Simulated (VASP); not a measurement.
# Te2Mo (P6_3/mmc) in VASP: further runs

Te2Mo is run at these levels: PBE+D3(BJ); tasks: single point, relaxation of shape and atoms at fixed volume.

Program: VASP 6.6.1. These are calculated values, not measurements. Logs are shortened: lines on timing, memory, paths and dates and some standing lists are left out, and cuts for length are marked.

**Experimental background.**

From “Broadband infrared study of pressure-tunable Fano resonance and metallization transition in 2H-MoTe2”, 2022, pmc:9569381, for a bulk crystal of Te2Mo at 300 K: band gap 0.88 ± 0.05 eV (indirect).

The results are compared with them further down.

### 1 The cell of the first run

The structure is hexagonal, space group P6_3/mmc (No. 194). The conventional cell has a = 3.496 Å, b = 3.496 Å, c = 13.701 Å, α = 90.00°, β = 90.00°, γ = 120.00°. Within 3.8 Å of Te (site symmetry 3m) lie 3 Mo at 2.72 Å and 10 Te at 3.50 to 3.80 Å. Within 3.6 Å of Mo (site symmetry -6m2) lie 6 Te at 2.72 Å and 6 Mo at 3.50 Å.

### 2 Single point, PBE+D3(BJ), collinear spin

The input, INCAR:

```
SYSTEM = Te2Mo
ALGO = Normal
EDIFF = 1E-6
ENCUT = 500
GGA = PE
GGA_COMPAT = .FALSE.
ISIF = 2
ISMEAR = 0
ISPIN = 2
IVDW = 12
LASPH = .TRUE.
LCHARG = .FALSE.
LMAXMIX = 4
LORBIT = 11
LREAL = .FALSE.
LWAVE = .FALSE.
MAGMOM = 0 0 0 0 2 2
NBANDS = 39
NELM = 200
PREC = Accurate
SIGMA = 0.05
```

The input, KPOINTS:

```
k-points
0
G
  10 10 2
  0 0 0
```

The input, POSCAR:

```
Te2Mo
1.0
    3.4964340951      0.0000000000      0.0000000000
   -1.7482170476      3.0280007490      0.0000000000
    0.0000000000      0.0000000000     13.7011346687
Te Mo
4 2
Direct
    0.3333333333      0.6666666667      0.6173445263
    0.6666666667      0.3333333333      0.1173445263
    0.3333333333      0.6666666667      0.8826554737
    0.6666666667      0.3333333333      0.3826554737
    0.3333333333      0.6666666667      0.2500000000
    0.6666666667      0.3333333333      0.7500000000
```

Potentials or basis: VASP PAW PBE potentials, release 64 (Te, Mo_sv).

On the command line:

```bash
> cat potpaw_PBE.64/Te/POTCAR potpaw_PBE.64/Mo_sv/POTCAR > POTCAR
> mpirun -np 1 vasp_std > vasp.out
```

OUTCAR:

```text
SYSTEM = Te2Mo
   EDIFF = 1E-6
   ENCUT = 500
   GGA = PE
   ISIF = 2
   ISMEAR = 0
   ISPIN = 2
   IVDW = 12
   LASPH = .TRUE.
   LORBIT = 11
   LREAL = .FALSE.
   NELM = 200
   PREC = Accurate
 IVDW          = 12

 ion  position               nearest neighbor table
   1  0.333  0.667  0.617-   6 2.72   6 2.72   6 2.72   3 3.64
   2  0.667  0.333  0.117-   5 2.72   5 2.72   5 2.72   4 3.64
   3  0.333  0.667  0.883-   6 2.72   6 2.72   6 2.72   1 3.64
   4  0.667  0.333  0.383-   5 2.72   5 2.72   5 2.72   2 3.64
   5  0.333  0.667  0.250-   2 2.72   4 2.72   2 2.72   4 2.72   2 2.72   4 2.72
   6  0.667  0.333  0.750-   1 2.72   3 2.72   1 2.72   3 2.72   1 2.72   3 2.72

  LATTYP: Found a hexagonal cell.
 ALAT       =     3.4964340951
 C/A-ratio  =     3.9186022948

  Lattice vectors:

 A1 = (   3.4964340951,   0.0000000000,   0.0000000000)
 A2 = (  -1.7482170476,   3.0280007490,   0.0000000000)
 A3 = (   0.0000000000,   0.0000000000,  13.7011346687)

Analysis of symmetry for initial positions (statically):
=====================================================================
 Subroutine PRICEL returns:
 Original cell was already a primitive cell.

 Routine SETGRP: Setting up the symmetry group for a
 hexagonal supercell.

 Subroutine GETGRP returns: Found 24 space group operations
 (whereof 12 operations were pure point group operations)
 out of a pool of 24 trial point group operations.

The static configuration has the point symmetry D_3d.
 The point group associated with its full space group is D_6h.

Analysis of symmetry for dynamics (positions and initial velocities):
=====================================================================
 Subroutine PRICEL returns:
 Original cell was already a primitive cell.

 Routine SETGRP: Setting up the symmetry group for a
 hexagonal supercell.

 Subroutine GETGRP returns: Found 24 space group operations
 (whereof 12 operations were pure point group operations)
 out of a pool of 24 trial point group operations.

The dynamic configuration has the point symmetry D_3d.
 The point group associated with its full space group is D_6h.

Analysis of structural, dynamic, and magnetic symmetry:
=====================================================================
 Subroutine PRICEL returns:
 Original cell was already a primitive cell.

 Routine SETGRP: Setting up the symmetry group for a
 hexagonal supercell.

 Subroutine GETGRP returns: Found 24 space group operations
 (whereof 12 operations were pure point group operations)
[... 147 lines left out ...]
 NGX is ok and might be reduce to    28

 number of electron      51.9999997 magnetization       0.0005301

 Free energy of the ion-electron system (eV)
  ---------------------------------------------------
  ext. energy  EPLUGINS =         0.00000000
  ---------------------------------------------------
  free energy    TOTEN  =       -35.90687251 eV

  energy without entropy =      -35.90687251  energy(sigma->0) =      -35.90687251

 E-fermi :   8.9409     XC(G=0): -10.6408

 val. band max:        8.6304261361   @ k =   0.0000   0.0000   0.0000
 cond. band min:       9.2208236930   @ k =   0.2000   0.2000   0.0000
 fundamental gap:      0.5903975569
 Fermi energy:         8.9408581122

 spin component 1

 k-point     1 :       0.0000    0.0000    0.0000
  band No.  band energies     occupation
      1     -52.2230      1.00000
      2     -52.2230      1.00000
      3     -26.3998      1.00000
      4     -26.3998      1.00000
      5     -26.2588      1.00000
      6     -26.2588      1.00000
[... 973 lines left out ...]
     37      15.1758      0.00000
     38      15.1758      0.00000

 [... further k-points ...]

 spin component 2

 k-point     1 :       0.0000    0.0000    0.0000
  band No.  band energies     occupation
      1     -52.2231      1.00000
      2     -52.2231      1.00000
      3     -26.3999      1.00000
      4     -26.3999      1.00000
      5     -26.2588      1.00000
      6     -26.2588      1.00000
[... 973 lines left out ...]
     37      15.1759      0.00000
     38      15.1759      0.00000

 [... further k-points ...]

 [bands above 38 left out]

------------------------ aborting loop because EDIFF is reached ----------------------------------------

 Edisp (eV)   -3.32373

 E8    (eV) :    -1.5315

  FORCE on cell =-STRESS in cart. coord.  units (eV):
  Direction    XX          YY          ZZ          XY          YZ          ZX
  --------------------------------------------------------------------------------------
  -------------------------------------------------------------------------------------
  Total      -0.01193    -0.01193     0.02998     0.00000     0.00000     0.00000
  in kB      -0.13173    -0.13173     0.33118     0.00000     0.00000     0.00000
  external pressure =        0.02 kB  Pullay stress =        0.00 kB

 VOLUME and BASIS-vectors are now :
 -----------------------------------------------------------------------------
  energy-cutoff  :      500.00
  volume of cell :      145.06
      direct lattice vectors                 reciprocal lattice vectors
     3.496434095  0.000000000  0.000000000     0.286005677  0.165125455  0.000000000
    -1.748217048  3.028000749  0.000000000     0.000000000  0.330250909  0.000000000
     0.000000000  0.000000000 13.701134669     0.000000000  0.000000000  0.072986656

 POSITION                                       TOTAL-FORCE (eV/Angst)
 -----------------------------------------------------------------------------------
     -0.00000      2.01867      8.45832        -0.000000     -0.000000     -0.009890
      1.74822      1.00933      1.60775        -0.000000      0.000000     -0.009890
     -0.00000      2.01867     12.09338        -0.000000     -0.000000      0.009890
      1.74822      1.00933      5.24281        -0.000000      0.000000      0.009890
     -0.00000      2.01867      3.42528        -0.000000     -0.000000      0.000000
      1.74822      1.00933     10.27585         0.000000     -0.000000      0.000000
 -----------------------------------------------------------------------------------
    total drift:                                0.000000     -0.000000      0.000000

  FREE ENERGIE OF THE ION-ELECTRON SYSTEM (eV)
  ---------------------------------------------------
  free  energy   TOTEN  =       -39.2306020940 eV

  energy  without entropy=      -39.2306020940  energy(sigma->0) =      -39.23060209

 total charge

# of ion       s       p       d       tot
------------------------------------------
    1        1.387   1.977   0.067   3.431
    2        1.387   1.977   0.067   3.431
    3        1.387   1.977   0.067   3.431
    4        1.387   1.977   0.067   3.431
    5        2.255   6.147   3.994  12.396
    6        2.255   6.147   3.994  12.396
--------------------------------------------------
tot         10.059  20.202   8.254  38.515

 magnetization (x)

# of ion       s       p       d       tot
------------------------------------------
    1        0.000   0.000   0.000   0.000
    2        0.000   0.000   0.000   0.000
    3        0.000   0.000   0.000   0.000
    4        0.000   0.000   0.000   0.000
    5       -0.000  -0.000  -0.000  -0.000
    6       -0.000  -0.000  -0.000  -0.000
--------------------------------------------------
tot          0.000   0.000  -0.000  -0.000
```

OSZICAR:

```text
N       E                     dE             d eps       ncg     rms          rms(c)
DAV:   1     0.377242571250E+03    0.37724E+03   -0.26243E+04  4936   0.116E+03
DAV:   2    -0.172922557513E+02   -0.39453E+03   -0.37908E+03  5303   0.292E+02
DAV:   3    -0.357945527213E+02   -0.18502E+02   -0.18093E+02  5291   0.563E+01
DAV:   4    -0.361235123502E+02   -0.32896E+00   -0.32856E+00  5073   0.766E+00
DAV:   5    -0.361314874789E+02   -0.79751E-02   -0.79749E-02  5326   0.120E+00    0.249E+01
DAV:   6    -0.357334778452E+02    0.39801E+00   -0.64480E+00  4769   0.119E+01    0.114E+01
DAV:   7    -0.359155587708E+02   -0.18208E+00   -0.31716E+00  4585   0.829E+00    0.745E+00
DAV:   8    -0.358025115089E+02    0.11305E+00   -0.70850E-01  4795   0.436E+00    0.337E+00
DAV:   9    -0.358592182853E+02   -0.56707E-01   -0.91668E-02  4924   0.117E+00    0.109E+00
DAV:  10    -0.358892480477E+02   -0.30030E-01   -0.31644E-02  5046   0.740E-01    0.905E-01
DAV:  11    -0.359054434140E+02   -0.16195E-01   -0.23939E-02  4844   0.702E-01    0.196E-01
DAV:  12    -0.359066660391E+02   -0.12226E-02   -0.16568E-03  5395   0.167E-01    0.143E-01
DAV:  13    -0.359067030003E+02   -0.36961E-04   -0.12872E-04  4884   0.520E-02    0.801E-02
DAV:  14    -0.359067913949E+02   -0.88395E-04   -0.61473E-05  5453   0.326E-02    0.383E-02
DAV:  15    -0.359068711261E+02   -0.79731E-04   -0.77476E-05  4914   0.299E-02    0.127E-02
DAV:  16    -0.359068726455E+02   -0.15194E-05   -0.43603E-06  4670   0.880E-03    0.541E-03
DAV:  17    -0.359068725055E+02    0.13994E-06   -0.33435E-07  2807   0.284E-03
   1 F= -.39230602E+02 E0= -.39230602E+02  d E =-.203743E-16  mag=     0.0002
```

Wall time 5.2 min (1 thread of Intel Xeon 8259CL, shared host); peak memory 0.47 GiB.

Results:

| Property | Result |
| --- | --- |
| Free energy | -39.2306 eV |
| Pressure | 0.0 GPa |
| Largest force | 0.010 eV/Å |
| Band gap on the k mesh | 0.59 eV (least direct gap 1.16 eV) |
| Net moment | 0.00 μB per cell |
| Valence electrons inside the program's atomic spheres | Te 3.43; Mo 12.40 |
| Dispersion energy per atom | -0.554 eV |

Forces in eV/Å, atoms in the order of the input:
```
Te   0.000  0.000 -0.010
Te   0.000  0.000 -0.010
Te   0.000  0.000  0.010
Te   0.000  0.000  0.010
Mo   0.000  0.000  0.000
Mo   0.000  0.000  0.000
```

Levels at points of the mesh, in eV from the valence-band top:
Spin up:
| k point | band 23 | band 24 | band 25 | band 26 | band 27 | band 28 | band 29 | band 30 |
| --- | --- | --- | --- | --- | --- | --- | --- | --- |
| (0.00, 0.00, 0.00) | -1.01 | -1.01 | -0.18 | 0.00 | 2.87 | 2.87 | 3.05 | 3.05 |
| (0.50, 0.00, 0.00) | -1.10 | -1.03 | -0.66 | -0.26 | 1.26 | 1.34 | 1.41 | 1.82 |
| (0.00, 0.00, 0.50) | -1.04 | -1.04 | -0.05 | -0.05 | 2.91 | 2.91 | 2.91 | 2.91 |
| (0.50, 0.00, 0.50) | -1.04 | -1.04 | -0.46 | -0.46 | 1.29 | 1.29 | 1.63 | 1.63 |
Spin down:
| k point | band 23 | band 24 | band 25 | band 26 | band 27 | band 28 | band 29 | band 30 |
| --- | --- | --- | --- | --- | --- | --- | --- | --- |
| (0.00, 0.00, 0.00) | -1.01 | -1.01 | -0.18 | 0.00 | 2.87 | 2.87 | 3.05 | 3.05 |
| (0.50, 0.00, 0.00) | -1.10 | -1.03 | -0.66 | -0.26 | 1.26 | 1.34 | 1.41 | 1.82 |
| (0.00, 0.00, 0.50) | -1.04 | -1.04 | -0.05 | -0.05 | 2.91 | 2.91 | 2.91 | 2.91 |
| (0.50, 0.00, 0.50) | -1.04 | -1.04 | -0.46 | -0.46 | 1.29 | 1.29 | 1.63 | 1.63 |

Caveat: spin-orbit coupling is left out, which moves the levels of the heavy elements.

### 3 Single point, PBE+D3(BJ), collinear spin

Edit INCAR of step 2 so:

```diff
@@ -16,3 +16,3 @@
 LWAVE = .FALSE.
-MAGMOM = 0 0 0 0 2 2
+MAGMOM = 0 0 0 0 2 -2
 NBANDS = 39
```

KPOINTS is that of step 2.

POSCAR is that of step 2.

Potentials or basis: VASP PAW PBE potentials, release 64 (Te, Mo_sv).

On the command line:

```bash
> cat potpaw_PBE.64/Te/POTCAR potpaw_PBE.64/Mo_sv/POTCAR > POTCAR
> mpirun -np 1 vasp_std > vasp.out
```

Run time: 5.4 min. Hardware: 1 thread of Intel Xeon 8259CL, shared host; peak memory 0.46 GiB.

It converged, with:

* Free energy: -39.2306 eV
* Pressure: 0.0 GPa
* Largest force: 0.010 eV/Å
* Band gap on the k mesh: 0.59 eV (least direct gap 1.16 eV)
* Net moment: 0.00 μB per cell
* Valence electrons inside the program's atomic spheres: Te 3.43; Mo 12.40
* Dispersion energy per atom: -0.554 eV

Forces in eV/Å, atoms in the order of the input:
```
Te   0.000  0.000 -0.010
Te   0.000  0.000 -0.010
Te   0.000  0.000  0.010
Te   0.000  0.000  0.010
Mo   0.000  0.000  0.000
Mo   0.000  0.000  0.000
```

Levels at points of the mesh, in eV from the valence-band top:
Spin up:
| k point | band 24 | band 25 | band 26 | band 27 | band 28 | band 29 |
| --- | --- | --- | --- | --- | --- | --- |
| (0.00, 0.00, 0.00) | -1.01 | -0.18 | 0.00 | 2.87 | 2.87 | 3.05 |
| (0.50, 0.00, 0.00) | -1.03 | -0.66 | -0.26 | 1.26 | 1.34 | 1.41 |
| (0.00, 0.00, 0.50) | -1.04 | -0.05 | -0.05 | 2.91 | 2.91 | 2.91 |
| (0.50, 0.00, 0.50) | -1.04 | -0.46 | -0.46 | 1.29 | 1.29 | 1.63 |
Spin down:
```
           k point  band 24  band 25  band 26  band 27  band 28  band 29
(0.00, 0.00, 0.00)    -1.01    -0.18     0.00     2.87     2.87     3.05
(0.50, 0.00, 0.00)    -1.03    -0.66    -0.26     1.26     1.34     1.41
(0.00, 0.00, 0.50)    -1.04    -0.05    -0.05     2.91     2.91     2.91
(0.50, 0.00, 0.50)    -1.04    -0.46    -0.46     1.29     1.29     1.63
```

Caveat: spin-orbit coupling is left out, which moves the levels of the heavy elements.

### 4 Relaxation of shape and atoms at fixed volume, PBE+D3(BJ) (24.66 Å³/atom)

This run uses another cell than the first one, of 24.66 Å³/atom.

The input, INCAR:

```
SYSTEM = Te2Mo
PREC = Accurate
ENCUT = 600
EDIFF = 1E-6
ISMEAR = 0
SIGMA = 0.05
LREAL = .False.
LASPH = .True.
NELM = 60
ALGO = Normal
ISIF = 4
LWAVE = .False.
LCHARG = .False.
GGA = PE
IVDW = 12
IBRION = 2
NSW = 60
EDIFFG = -0.01
```

The input, KPOINTS:

```
regular mesh
0
Gamma
  10 10 2
  0 0 0
```

Edit POSCAR of step 3 so:

```diff
@@ -2,5 +2,5 @@
 1.0
-    3.4964340951      0.0000000000      0.0000000000
-   -1.7482170476      3.0280007490      0.0000000000
-    0.0000000000      0.0000000000     13.7011346687
+    3.5195899626      0.0000000000      0.0000000000
+   -1.7597949813      3.0480543185      0.0000000000
+    0.0000000000      0.0000000000     13.7918733043
 Te Mo
```

On the command line:

```bash
> cat potpaw_PBE.64/Te/POTCAR potpaw_PBE.64/Mo_sv/POTCAR > POTCAR
> mpirun -np 1 vasp_std > vasp.out
```

Wall time 14 min (1 thread of Intel Xeon 8259CL, shared host); peak memory 0.39 GiB.

Results (log left out):

| Quantity | Value |
| --- | --- |
| Free energy | -39.2228 eV |
| Energy gained by relaxing | 1.7 meV/atom |
| Ionic steps | 5 |
| Pressure after relaxing | -0.9 GPa |
| Band gap on the k mesh | 0.65 eV (least direct gap 1.15 eV) |
| Dispersion energy per atom | -0.543 eV |

Forces in eV/Å, atoms in the order of the input:
```
Te   0.000  0.000 -0.003
Te   0.000  0.000 -0.003
Te   0.000  0.000  0.003
Te   0.000  0.000  0.003
Mo   0.000  0.000  0.000
Mo   0.000  0.000  0.000
```

Step by step:
| step | energy change (eV) | largest force (eV/Å) | pressure (GPa) | volume (Å³) |
| --- | --- | --- | --- | --- |
| 1 | 0.0000 | 0.2496 | -2.07 | 147.96 |
| 2 | -0.0071 | 0.0487 | -1.26 | 147.96 |
| 3 | -0.0071 | 0.0333 | -1.22 | 147.96 |
| 4 | -0.0092 | 0.0178 | -1.08 | 147.96 |
| 5 | -0.0103 | 0.0028 | -0.86 | 147.96 |

Final structure:
```cif
data_structure
_symmetry_space_group_name_H-M 'P 1'
_symmetry_Int_Tables_number 1
_cell_length_a 3.5109
_cell_length_b 3.5109
_cell_length_c 13.8600
_cell_angle_alpha 90.000
_cell_angle_beta 90.000
_cell_angle_gamma 120.000
_cell_volume 147.96
loop_
_atom_site_label
_atom_site_type_symbol
_atom_site_fract_x
_atom_site_fract_y
_atom_site_fract_z
_atom_site_occupancy
Te1 Te 0.33333 0.66667 0.61899 1
Te2 Te 0.66667 0.33333 0.11899 1
Te3 Te 0.33333 0.66667 0.88101 1
Te4 Te 0.66667 0.33333 0.38101 1
Mo1 Mo 0.33333 0.66667 0.25000 1
Mo2 Mo 0.66667 0.33333 0.75000 1
```

Levels at points of the mesh, in eV from the valence-band top:
| k point | band 22 | band 23 | band 24 | band 25 | band 26 | band 27 | band 28 | band 29 | band 30 | band 31 |
| --- | --- | --- | --- | --- | --- | --- | --- | --- | --- | --- |
| (0.00, 0.00, 0.00) | -1.03 | -0.99 | -0.99 | -0.25 | 0.00 | 2.88 | 2.88 | 3.04 | 3.04 | 3.09 |
| (0.50, 0.00, 0.00) | -1.84 | -1.04 | -0.98 | -0.61 | -0.27 | 1.27 | 1.34 | 1.43 | 1.81 | 2.56 |
| (0.00, 0.00, 0.50) | -1.01 | -1.01 | -1.01 | -0.07 | -0.07 | 2.92 | 2.92 | 2.92 | 2.92 | 3.28 |
| (0.50, 0.00, 0.50) | -1.97 | -0.99 | -0.99 | -0.45 | -0.45 | 1.30 | 1.30 | 1.64 | 1.64 | 3.02 |

Caveat: spin-orbit coupling is left out, which moves the levels of the heavy elements.

(Continued in part 2 of 2.)
